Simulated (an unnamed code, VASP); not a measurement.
## Two plane-wave programs on GaAgS2

Contents of POSCAR:

```
GaAgS2
1.0
    0.0000000000      5.7205000000      0.0000000000
    5.7205000000      0.0000000000      0.0000000000
    2.8602500000      2.8602500000     -5.1099010000
Ag Ga S
2 2 4
Direct
    0.0000000000      0.0000000000      0.0000000000
    0.7500000000      0.2500000000      0.5000000000
    0.5000000000      0.5000000000      0.0000000000
    0.2500000000      0.7500000000      0.5000000000
    0.3750000000      0.4050000000      0.7500000000
    0.5950000000      0.1250000000      0.2500000000
    0.8750000000      0.8450000000      0.7500000000
    0.1550000000      0.6250000000      0.2500000000
```

Contents of INCAR.step1:

```
PREC = Accurate
ENCUT = 550
ISMEAR = -1
SIGMA = 0.1
LREAL = F
LASPH = T
NELM = 120
NBANDS = 46
GGA = PE
ALGO = Normal
EDIFF = 1E-5
LWAVE = T
LCHARG = F
GGA_COMPAT = F
```

Contents of INCAR.step2:

```
PREC = Accurate
ENCUT = 550
EDIFF = 1E-6
ISMEAR = -1
SIGMA = 0.1
LREAL = F
LASPH = T
NELM = 120
ALGO = Normal
ISIF = 2
LWAVE = F
LCHARG = T
METAGGA = R2SCAN
LMIXTAU = T
LELF = T
LVHAR = T
NBANDS = 46
ISTART = 1
GGA_COMPAT = F
```

The input KPOINTS:

```
regular mesh
0
Gamma
  6 6 6
```

Input for the unnamed code:

```yaml
crystal:
  lattice:
    - [0.0, 5.7205, 0.0]
    - [5.7205, 0.0, 0.0]
    - [2.86025, 2.86025, -5.109901]
  atoms:
    - { symbol: Ag, position: [0.0, 0.0, 0.0] }
    - { symbol: Ag, position: [0.75, 0.25, 0.5] }
    - { symbol: Ga, position: [0.5, 0.5, 0.0] }
    - { symbol: Ga, position: [0.25, 0.75, 0.5] }
    - { symbol: S, position: [0.375, 0.405, 0.75] }
    - { symbol: S, position: [0.595, 0.125, 0.25] }
    - { symbol: S, position: [0.875, 0.845, 0.75] }
    - { symbol: S, position: [0.155, 0.625, 0.25] }
  symmetry: { tolerance: 0.0003 }
kpoints:
  mp_grid: { grid: [6, 6, 6], shift: [0, 0, 0] }
  band_path:
    path:
      - [0.0, 0.0, 0.0]
      - [0.5, 0.5, 0.5]
      - [0.5, 0.5, 0.25]
      - [0.0, 0.5, 0.0]
      - [0.0, 0.0, 0.0]
      - [0.0, 0.0, -0.5]
      - [0.0, 0.34334184, -0.32832908]
      - [0.0, 0.65665816, 0.32832908]
      - [0.0, 0.0, 0.0]
      - [0.5, 0.5, 0.5]
      - [0.34334184, 0.65665816, 0.5]
    npoints: 7
magnetization:
  spin_polarized: false
scf:
  occupations: { method: fermi_dirac }
  lower_state_search: "off"
  max_iter: 200
hamiltonian:
  pseudopotentials: { kind: paw }
  xc: r2scan
basis:
  ecutwfc: 500
  fft_grid_basis: typed
output:
  forces: true
  stress: true
  eigenvalues: true
  bader: true
  populations: true
  elf: true
  write_potential: true
  volumetric_format: npy
  dos:
    e_range: [-12, 8]
    de: 0.05
    projected: { site_lists: { Ag: [Ag], Ga: [Ga], S: [S] } }
checkpoint:
  read: saved_state
```

Alike in both runs: task single point; functional r2SCAN; k mesh 6 × 6 × 6; no spin polarisation.

|  | VASP | unnamed code |
| --- | --- | --- |
| version | VASP 6.6.1 | unnamed code |
| potentials or method | VASP PAW PBE potentials, release 64 (Ag, Ga_d, S) | PAW plane waves |
| plane-wave cutoff (eV) | 550 | 500 |
| occupations | fermi-dirac, width 0.1 eV | fermi-dirac |
| valence electrons in the cell | 72 | 88 |

|  | VASP | unnamed code | unnamed code less VASP |
| --- | --- | --- | --- |
| pressure (GPa) | 1.6 | 1.6 | +0.06 |
| traceless stress, the component that is largest in VASP (GPa) | 0.31 | 0.27 | -0.035 |
| rms of the force components (eV/Å) | 0.189 | 0.199 | +0.0099 |

VASP's potentials were made for PBE, not for r2SCAN. Atom by atom the forces differ by 0.010 eV/Å (rms over components). VASP's potentials hold 72 valence electrons a cell and the unnamed code's 88, so a difference there can come from the potentials and not from the codes.

Run times:

- unnamed code: 198 s of wall time on 1 thread of an Intel Xeon Platinum 8259CL (Skylake/Cascade Lake), started by `dft run input.yaml --threads 1 --pin off --max-ram 2560MiB --backend cpu --events-out ev --progress --plain --runs-dir out`.

Each time is that of a single run on a host shared with other jobs, which can slow it. A run may also have computed things that aren't shown. The unnamed code was a development build. These times show the scale of the cost.
